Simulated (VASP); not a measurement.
Set up this calculation in VASP 6.6.1, as the native input.

| Item | Value |
| --- | --- |
| Task | single point |
| Functional | PBEsol |
| Potentials or basis | VASP PAW PBE potentials, release 64 (Mg, Se) |
| Cutoff | 600 eV |
| k mesh | 4 × 4 × 4 |
| Occupations | gaussian, width 0.1 eV |
| Spin | no spin polarisation |
| Dipole correction | no |
| Further INCAR settings | ALGO = Normal; EDIFF = 1e-06; NBANDS = 16 |

The structure of MgSe (a.eB) lies in POSCAR:

```
MgSe
1.0
    3.9607140142      0.0000000000      0.0000000000
    0.0000000000      3.9607140142      0.0000000000
    0.0000000000      0.0000000000      5.3306493111
Mg Se
2 2
Direct
    0.0000000000      0.0000000000      0.0000000000
    0.5000000000      0.5000000000      0.5000000000
    0.5000000000      0.5000000000      0.0000000000
    0.0000000000      0.0000000000      0.5000000000
```

One way to write it, as run:

INCAR

```
PREC = Accurate
ENCUT = 600
EDIFF = 1E-6
ISMEAR = 0
SIGMA = 0.1
LREAL = F
LASPH = T
NELM = 120
ALGO = Normal
ISIF = 2
LWAVE = F
LCHARG = T
GGA = PS
LELF = T
LVHAR = T
NBANDS = 16
GGA_COMPAT = F
```

KPOINTS

```
Automatic mesh
0
Gamma
  4 4 4
```

Potentials or basis: VASP PAW PBE potentials, release 64 (Mg, Se).

Launch:

```bash
$ cat potpaw_PBE.64/Mg/POTCAR potpaw_PBE.64/Se/POTCAR > POTCAR
$ mpirun -np 1 vasp_std > vasp.out
```

It gave:

- Pressure: -1.6 GPa
- Band gap on the k mesh: 1.50 eV

Caveat: the PAW data sets were made with another functional, which shifts forces and pressure a little.

Run time: 25 s on 1 thread of AMD EPYC 9R45 (Zen 5), with other jobs on the host, peak memory 0.18 GiB.
